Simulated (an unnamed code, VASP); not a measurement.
# Si: VASP beside the unnamed code

The input POSCAR:

```
Si
1.0
   -3.4067049100      3.4067049100      3.4067049100
    3.4067049100     -3.4067049100      3.4067049100
    3.4067049100      3.4067049100     -3.4067049100
Si
8
Direct
    0.2013996517      0.2013996517      0.2013996517
    0.5000000000      0.0000000000      0.2986003483
    0.2986003483      0.5000000000      0.0000000000
    0.0000000000      0.2986003483      0.5000000000
    0.7986003483      0.7986003483      0.7986003483
    0.5000000000      0.0000000000      0.7013996517
    0.7013996517      0.5000000000      0.0000000000
    0.0000000000      0.7013996517      0.5000000000
```

File INCAR.step1:

```
SYSTEM = Si
PREC = Accurate
ENCUT = 520
ISMEAR = 0
SIGMA = 0.15
LREAL = .False.
LASPH = .True.
NELM = 100
NBANDS = 26
GGA = PE
ALGO = Normal
EDIFF = 1E-4
LWAVE = .True.
LCHARG = .False.
```

The input INCAR.step2:

```
SYSTEM = Si
PREC = Accurate
ENCUT = 520
EDIFF = 1E-7
ISMEAR = 0
SIGMA = 0.15
LREAL = .False.
LASPH = .True.
NELM = 100
ALGO = Normal
ISIF = 2
LWAVE = .False.
LCHARG = .False.
METAGGA = R2SCAN
LMIXTAU = .True.
NBANDS = 26
ISTART = 1
```

File KPOINTS:

```
Automatic mesh
0
Gamma
  8 8 8
  0 0 0
```

Input for the unnamed code:

```yaml
crystal:
  lattice:
    - [-3.40670491, 3.40670491, 3.40670491]
    - [3.40670491, -3.40670491, 3.40670491]
    - [3.40670491, 3.40670491, -3.40670491]
  atoms:
    - { symbol: Si, position: [0.2013996517, 0.2013996517, 0.2013996517] }
    - { symbol: Si, position: [0.5, 0.0, 0.2986003483] }
    - { symbol: Si, position: [0.2986003483, 0.5, 0.0] }
    - { symbol: Si, position: [0.0, 0.2986003483, 0.5] }
    - { symbol: Si, position: [0.7986003483, 0.7986003483, 0.7986003483] }
    - { symbol: Si, position: [0.5, 0.0, 0.7013996517] }
    - { symbol: Si, position: [0.7013996517, 0.5, 0.0] }
    - { symbol: Si, position: [0.0, 0.7013996517, 0.5] }
basis:
  ecutwfc: 500
kpoints:
  mp_grid: { grid: [8, 8, 8] }
hamiltonian:
  xc: r2scan
scf:
  occupations: { method: gaussian, width: 0.15 }
output:
  forces: true
  stress: true
  eigenvalues: true
```

Change from the starting cell: strain +0.025 along x and y, +0.025 along z, atoms carried along.

Alike in both runs: task single point; functional r2SCAN; k mesh 8 × 8 × 8; occupations gaussian, width 0.15 eV; no spin polarisation.

```csv
,VASP,unnamed code
version,VASP 6.6.1,unnamed code
potentials or method,"VASP PAW PBE potentials, release 64 (Si)","scalar-relativistic, plane waves, PAW"
plane-wave cutoff (eV),520,500
valence electrons in the cell,32,32
```

```csv
,VASP,unnamed code,unnamed code less VASP
gap on the k mesh at the Fermi level (eV),none,none,-
pressure (GPa),-6.7,-6.5,+0.18
rms of the force components (eV/Å),0.191,0.186,-0.0050
```

VASP's potentials were made for PBE, not for r2SCAN. Atom by atom the forces differ by 0.005 eV/Å (rms over components). A gap of «none» marks a metal or a gap that the smearing closes. With one functional, cell and mesh, what is left measures potentials, basis and numerics.

Run times:

- unnamed code: 3.9 s of wall time on 2 threads of an Intel Xeon 6975P-C (Granite Rapids), started by `dft run input.yaml --threads 2 --pin off --max-ram 5120MiB --backend cpu --events-out ev --progress --plain --runs-dir out`.

Each run was timed once on a shared host, so it is rough. A run may also have computed things that aren't shown. The unnamed code was a development build.
